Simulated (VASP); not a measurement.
# Si16F (a cell with a defect) in VASP: single point with PBE

Aim: the single point of Si16F (a cell with a defect) with PBE.

All numbers are computed with VASP 6.6.1; they aren't measurements. Logs are shortened: lines on timing, memory, paths and dates and some standing lists are left out, and cuts for length are marked.

## Step 1: The cell of the first run

The cell holds a defect, 17 atoms: a = 7.679 Å, b = 7.679 Å, c = 7.679 Å, α = 60.00°, β = 60.00°, γ = 60.00°.

## Step 2: Single point, PBE

Input file INCAR:

```
  ALGO = Normal
  EDIFF = 1E-6
  ENCUT = 520
  GGA = PE
  GGA_COMPAT = F
  ISIF = 2
  ISMEAR = 0
  LASPH = T
  LCHARG = T
  LELF = T
  LREAL = F
  LVHAR = T
  LWAVE = F
  NBANDS = 50
  NELECT = 72.0
  NELM = 120
  PREC = Accurate
  SIGMA = 0.02
```

Input file KPOINTS:

```
k-points
0
Gamma
  2 2 2
```

Input file POSCAR:

```
Si16F
1.0
    0.0000000000      5.4300000000      5.4300000000
    5.4300000000      0.0000000000      5.4300000000
    5.4300000000      5.4300000000      0.0000000000
Si F
16 1
Direct
    0.0036877532     -0.0014772560      0.0038474217
    0.1258485267      0.1275757827      0.1262247698
    0.0030087477      0.0069382136      0.5016142726
    0.1319430939      0.1308909761      0.6254009208
   -0.0008579190      0.5052037753     -0.0002709945
    0.1249681400      0.6315561694      0.1261217311
    0.0039615101      0.5092399632      0.4931523020
    0.1261574586      0.6315745856      0.6221780847
    0.5012063536      0.0072660221      0.0035426335
    0.6255029466      0.1318364641      0.1313279926
    0.5004472376      0.0049579190      0.5000343462
    0.6255385820      0.1311361878      0.6260691529
    0.4918516575      0.5100967772      0.0049654696
    0.6215580110      0.6319364641      0.1269018416
    0.5014828729      0.5085685083      0.5022222836
    0.6258559853      0.6363397790      0.6266769797
    0.7918010129      0.2982652855      0.7930374770
```

Potentials or basis: VASP PAW PBE potentials, release 64 (Si, F).

The run is started by

```bash
$ cat potpaw_PBE.64/Si/POTCAR potpaw_PBE.64/F/POTCAR > POTCAR
$ mpirun -np 1 vasp_std > vasp.out
```

OUTCAR:

```text
EDIFF = 1E-6
   ENCUT = 520
   GGA = PE
   ISIF = 2
   ISMEAR = 0
   LASPH = T
   LREAL = F
   NELECT = 72.0
   NELM = 120
   PREC = Accurate

 ion  position               nearest neighbor table
   1  0.004  0.999  0.004-   6 2.30   2 2.34  10 2.37   4 2.37  17 2.39
   2  0.126  0.128  0.126-   1 2.34   9 2.35   3 2.35   5 2.37
   3  0.003  0.007  0.502-   8 2.35   2 2.35   4 2.36  12 2.37
   4  0.132  0.131  0.625-  17 2.25  11 2.31   3 2.36   7 2.37   1 2.37
   5  0.999  0.505  1.000-   8 2.37  14 2.37   2 2.37   6 2.37
   6  0.125  0.632  0.126-  13 2.30   1 2.30   7 2.30   5 2.37
   7  0.004  0.509  0.493-   6 2.30   8 2.34  16 2.37   4 2.37  17 2.40
   8  0.126  0.632  0.622-   7 2.34  15 2.35   3 2.35   5 2.37
   9  0.501  0.007  0.004-  14 2.35   2 2.35  10 2.36  12 2.37
  10  0.626  0.132  0.131-  17 2.24  11 2.31   9 2.36   1 2.37  13 2.37
  11  0.500  0.005  0.500-   4 2.31  16 2.31  10 2.31  12 2.37
  12  0.626  0.131  0.626-  11 2.37  15 2.37   3 2.37   9 2.37
  13  0.492  0.510  0.005-   6 2.30  14 2.34  10 2.37  16 2.37  17 2.40
  14  0.622  0.632  0.127-  13 2.34  15 2.35   9 2.35   5 2.37
  15  0.501  0.509  0.502-  14 2.35   8 2.35  16 2.36  12 2.37
  16  0.626  0.636  0.627-  17 2.24  11 2.31  15 2.36   7 2.37  13 2.37
  17  0.792  0.298  0.793-  16 2.24  10 2.24   4 2.25   1 2.39   7 2.40  13 2.40

  LATTYP: Found a face centered cubic cell.
 ALAT       =    10.8600000000

  Lattice vectors:

 A1 = (   0.0000000000,   5.4300000000,   5.4300000000)
 A2 = (   5.4300000000,   0.0000000000,   5.4300000000)
 A3 = (   5.4300000000,   5.4300000000,   0.0000000000)

Analysis of symmetry for initial positions (statically):
=====================================================================
 Subroutine PRICEL returns:
 Original cell was already a primitive cell.

 Routine SETGRP: Setting up the symmetry group for a
 face centered cubic supercell.

 Subroutine GETGRP returns: Found  1 space group operations
 (whereof  1 operations were pure point group operations)
 out of a pool of 48 trial point group operations.

The static configuration has the point symmetry C_1 .

Analysis of symmetry for dynamics (positions and initial velocities):
=====================================================================
 Subroutine PRICEL returns:
 Original cell was already a primitive cell.

 Routine SETGRP: Setting up the symmetry group for a
 face centered cubic supercell.

 Subroutine GETGRP returns: Found  1 space group operations
 (whereof  1 operations were pure point group operations)
 out of a pool of 48 trial point group operations.

The dynamic configuration has the point symmetry C_1 .

 Subroutine INISYM returns: Found  1 space group operations
 (whereof  1 operations are pure point group operations),
 and found     1 'primitive' translations

----------------------------------------------------------------------------------------

                                     Primitive cell

  volume of cell :     320.2060

  direct lattice vectors                    reciprocal lattice vectors
     0.000000000  5.430000000  5.430000000    -0.092081031  0.092081031  0.092081031
     5.430000000  0.000000000  5.430000000     0.092081031 -0.092081031  0.092081031
     5.430000000  5.430000000  0.000000000     0.092081031  0.092081031 -0.092081031

  length of vectors
     7.679179644  7.679179644  7.679179644     0.159489025  0.159489025  0.159489025

  position of ions in fractional coordinates (direct lattice)
     0.003687753  0.998522744  0.003847422
     0.125848527  0.127575783  0.126224770
     0.003008748  0.006938214  0.501614273
     0.131943094  0.130890976  0.625400921
     0.999142081  0.505203775  0.999729006
     0.124968140  0.631556169  0.126121731
[... 9 lines left out ...]
     0.625855985  0.636339779  0.626676980
     0.791801013  0.298265286  0.793037477

  ion indices of the primitive-cell ions
   primitive index   ion index
                 1           1
                 2           2
                 3           3
                 4           4
                 5           5
                 6           6
[... 9 lines left out ...]
                16          16
                17          17

----------------------------------------------------------------------------------------

 KPOINTS: k-points

Automatic generation of k-mesh.
 Grid dimensions read from file:
 generate k-points for:    2    2    2

 Generating k-lattice:

  Cartesian coordinates                     Fractional coordinates (reciprocal lattice)
    -0.046040516  0.046040516  0.046040516     0.500000000  0.000000000  0.000000000
     0.046040516 -0.046040516  0.046040516     0.000000000  0.500000000  0.000000000
     0.046040516  0.046040516 -0.046040516     0.000000000  0.000000000  0.500000000

  Length of vectors
     0.079744512  0.079744512  0.079744512

  Shift w.r.t. Gamma in fractional coordinates (k-lattice)
     0.000000000  0.000000000  0.000000000

 Subroutine IBZKPT returns following result:
 ===========================================

 Found      8 irreducible k-points:

 Following reciprocal coordinates:
            Coordinates               Weight
  0.000000  0.000000  0.000000      1.000000
  0.500000  0.000000  0.000000      1.000000
  0.000000  0.500000  0.000000      1.000000
  0.000000  0.000000  0.500000      1.000000
  0.500000  0.500000  0.500000      1.000000
  0.500000  0.500000  0.000000      1.000000
  0.000000  0.500000  0.500000      1.000000
  0.500000  0.000000  0.500000      1.000000
   k-points           NKPTS =      8   k-points in BZ     NKDIM =      8   number of bands    NBANDS=     50
   number of dos      NEDOS =    301   number of ions     NIONS =     17
   total plane-waves  NPLWV = 216000
   dimension x,y,z NGX =    60 NGY =   60 NGZ =   60
   dimension x,y,z NGXF=   120 NGYF=  120 NGZF=  120
   ions per type =              16   1
   NGX,Y,Z   is equivalent  to a cutoff of  12.99, 12.99, 12.99 a.u.
   NGXF,Y,Z  is equivalent  to a cutoff of  25.98, 25.98, 25.98 a.u.
 SYSTEM =  unknown system
   PREC   = accura    normal or accurate (medium, high low for compatibility)
   ISTART =      0    job   : 0-new  1-cont  2-samecut
   ICHARG =      2    charge: 1-file 2-atom 10-const
   ISPIN  =      1    spin polarized calculation?
   LNONCOLLINEAR =      F non collinear calculations
   LSORBIT =      F    spin-orbit coupling
   LASPH  =      T    aspherical Exc in radial PAW
   ENCUT  =  520.0 eV  38.22 Ry    6.18 a.u.  14.28 14.28 14.28*2*pi/ulx,y,z
   NELM   =    120;   NELMIN=  2; NELMDL= -5     # of ELM steps
   EDIFF  = 0.1E-05   stopping-criterion for ELM
   LREAL  =      F    real-space projection
   EDIFFG = 0.1E-04   stopping-criterion for IOM
   NSW    =      0    number of steps for IOM
   IBRION =     -1    ionic relax: 0-MD 1-quasi-New 2-CG
   NFREE  =      0    steps in history (QN), initial steepest desc. (CG)
   ISIF   =      2    stress and relaxation
   ISYM   =      2    0-nonsym 1-usesym 2-fastsym
   POTIM  = 0.5000    time-step for ionic-motion
   TEBEG  =    0.0;   TEEND  =   0.0 temperature during run
   PSTRESS=    0.0 pullay stress
   NELECT =      72.0000    total number of electrons
   NUPDOWN=      -1.0000    fix difference up-down
   EMIN   =  10.00;   EMAX   =-10.00  energy-range for DOS
   EFERMI =   0.00;   METHOD = LEGACY
   ISMEAR =     0;   SIGMA  =   0.02  broadening in eV -4-tet -1-fermi 0-gaus
   EFERMI_NEDOS =   21; number of points for ismear=-14 and -15
   IALGO  =     38    algorithm
   IMIX   =      4    mixing-type and parameters
     AMIX     =   0.40;   BMIX     =  1.00
     AMIX_MAG =   1.60;   BMIX_MAG =  1.00
  volume/ion in A,a.u.               =      18.84       127.11
  Fermi-wavevector in a.u.,A,eV,Ry     =   0.995503  1.881228 13.483726  0.991026
  Thomas-Fermi vector in A             =   2.127527
   LORBIT       =      0    0 simple, 1 ext, 2 COOP (PROOUT), +10 PAW based schemes
   GGA     = PE    functional components
   LHFCALC =     F    Hartree Fock is set to
   AEXX    =    0.0000 exact exchange contribution
   IVDW    =     0    specifies the selected vdW correction
   LEPSILON=     F    determine dielectric tensor
   LRPA    =     F    only Hartree local field effects (RPA)
 non-spin polarized calculation
 Gauss-broadening in eV      SIGMA  =   0.02
  energy-cutoff  :      520.00
  volume of cell :      320.21
 maximum number of plane-waves:      8646
 NGX is ok and might be reduce to    60

 number of electron      71.9999993 magnetization

 Free energy of the ion-electron system (eV)
  ---------------------------------------------------
  ext. energy  EPLUGINS =         0.00000000
  ---------------------------------------------------
  free energy    TOTEN  =       -81.83787538 eV

  energy without entropy =      -81.83787538  energy(sigma->0) =      -81.83787538

 E-fermi :   6.2300     XC(G=0):  -9.5865

 val. band max:        6.1065943375   @ k =   0.5000   0.0000   0.0000
 cond. band min:       6.6107503156   @ k =   0.0000   0.0000   0.0000
 fundamental gap:      0.5041559782
 Fermi energy:         6.2299510244

 k-point     1 :       0.0000    0.0000    0.0000
  band No.  band energies     occupation
      1     -18.0638      2.00000
      2      -5.8550      2.00000
      3      -3.9809      2.00000
      4      -3.9731      2.00000
      5      -3.6867      2.00000
      6      -3.5172      2.00000
[... 40 lines left out ...]
     47       8.5956      0.00000
     48       8.6811      0.00000

 k-point     2 :       0.5000    0.0000    0.0000
  band No.  band energies     occupation
      1     -18.0638      2.00000
      2      -5.2950      2.00000
      3      -4.9802      2.00000
      4      -3.7862      2.00000
      5      -3.4770      2.00000
      6      -3.3131      2.00000
[... 40 lines left out ...]
     47       9.6167      0.00000
     48       9.6276      0.00000

 k-point     3 :       0.0000    0.5000    0.0000
  band No.  band energies     occupation
      1     -18.0638      2.00000
      2      -5.2964      2.00000
      3      -4.9804      2.00000
      4      -3.7769      2.00000
      5      -3.4794      2.00000
      6      -3.3137      2.00000
[... 40 lines left out ...]
     47       9.6182      0.00000
     48       9.6234      0.00000

 k-point     4 :       0.0000    0.0000    0.5000
  band No.  band energies     occupation
      1     -18.0638      2.00000
      2      -5.2960      2.00000
      3      -4.9808      2.00000
      4      -3.7781      2.00000
      5      -3.4792      2.00000
      6      -3.3129      2.00000
[... 40 lines left out ...]
     47       9.6158      0.00000
     48       9.6233      0.00000

 k-point     5 :       0.5000    0.5000    0.5000
  band No.  band energies     occupation
      1     -18.0639      2.00000
      2      -5.2401      2.00000
      3      -4.9019      2.00000
      4      -3.7754      2.00000
      5      -3.7641      2.00000
      6      -3.3004      2.00000
[... 40 lines left out ...]
     47      10.3400      0.00000
     48      10.3463      0.00000

 k-point     6 :       0.5000    0.5000    0.0000
  band No.  band energies     occupation
      1     -18.0637      2.00000
      2      -4.9972      2.00000
      3      -4.7705      2.00000
      4      -4.2085      2.00000
      5      -4.1030      2.00000
      6      -3.9352      2.00000
[... 40 lines left out ...]
     47      10.3636      0.00000
     48      10.5254      0.00000

 k-point     7 :       0.0000    0.5000    0.5000
  band No.  band energies     occupation
      1     -18.0637      2.00000
      2      -4.9959      2.00000
      3      -4.7703      2.00000
      4      -4.2128      2.00000
      5      -4.1012      2.00000
      6      -3.9351      2.00000
[... 40 lines left out ...]
     47      10.3643      0.00000
     48      10.5254      0.00000

 k-point     8 :       0.5000    0.0000    0.5000
  band No.  band energies     occupation
      1     -18.0637      2.00000
      2      -4.9973      2.00000
      3      -4.7707      2.00000
      4      -4.2079      2.00000
      5      -4.1028      2.00000
      6      -3.9354      2.00000
[... 40 lines left out ...]
     47      10.3638      0.00000
     48      10.5257      0.00000
 [bands above 48 left out]

------------------------ aborting loop because EDIFF is reached ----------------------------------------

  FORCE on cell =-STRESS in cart. coord.  units (eV):
  Direction    XX          YY          ZZ          XY          YZ          ZX
  --------------------------------------------------------------------------------------
  -------------------------------------------------------------------------------------
  Total       19.7117268     19.7050807     19.7011720     -2.9167738     -2.8774956     -2.8982150
  in kB       98.6292589     98.5960043     98.5764468    -14.5943194    -14.3977875    -14.5014588
  external PRESSURE =      98.6005700 kB  Pullay stress =       0.0000000 kB

 VOLUME and BASIS-vectors are now :
 -----------------------------------------------------------------------------
  energy-cutoff  :      520.00
  volume of cell :      320.21
      direct lattice vectors                 reciprocal lattice vectors
     0.000000000  5.430000000  5.430000000    -0.092081031  0.092081031  0.092081031
     5.430000000  0.000000000  5.430000000     0.092081031 -0.092081031  0.092081031
     5.430000000  5.430000000  0.000000000     0.092081031  0.092081031 -0.092081031

 POSITION                                       TOTAL-FORCE (eV/Angst)
 -----------------------------------------------------------------------------------
      5.44287      0.04092      5.44200         0.044171      0.072076      0.049803
      1.37814      1.36876      1.37609         0.029188      0.053086      0.028583
      2.76144      2.74010      0.05401         0.042778      0.024646      0.028236
      4.10667      4.11238      1.42719         0.091284      0.026219      0.013682
      8.17178     10.85387      8.16860         0.007420      0.012500      0.004822
      4.11419      1.36342      4.10793         0.009273      0.013044      0.007908
[... 9 lines left out ...]
      6.85818      6.80125      6.85372         0.027472      0.077108      0.022276
      5.92577      8.60567      5.91906        -0.531851     -0.533622     -0.529088
 -----------------------------------------------------------------------------------
    total drift:                                0.000086      0.000342     -0.000102

  FREE ENERGIE OF THE ION-ELECTRON SYSTEM (eV)
  ---------------------------------------------------
  free  energy   TOTEN  =       -81.8378753823 eV

  energy  without entropy=      -81.8378753823  energy(sigma->0) =      -81.83787538
```

It used 210 s of CPU time on 1 thread of Intel Xeon 8481C, with other jobs on the host.

What came out:

```
Free energy   : -81.8379 eV
Largest force : 0.921 eV/Å
```

Forces on the atoms (eV/Å):
```
Si   0.044  0.072  0.050
Si   0.029  0.053  0.029
Si   0.043  0.025  0.028
Si   0.091  0.026  0.014
Si   0.007  0.013  0.005
Si   0.009  0.013  0.008
Si   0.041  0.044  0.076
Si   0.031  0.027  0.052
Si   0.026  0.023  0.043
Si   0.023  0.031  0.073
Si   0.015  0.009  0.021
Si   0.007  0.011  0.007
Si   0.064  0.045  0.048
Si   0.051  0.027  0.030
Si   0.023  0.038  0.024
Si   0.027  0.077  0.022
F   -0.532 -0.534 -0.529
```

Caveat: the k points lie up to 0.50 Å⁻¹ apart; the cell carries a net charge on a neutralising background, which shifts energy and pressure; the cell is charged against a uniform background, so pressure and absolute levels hang on convention.
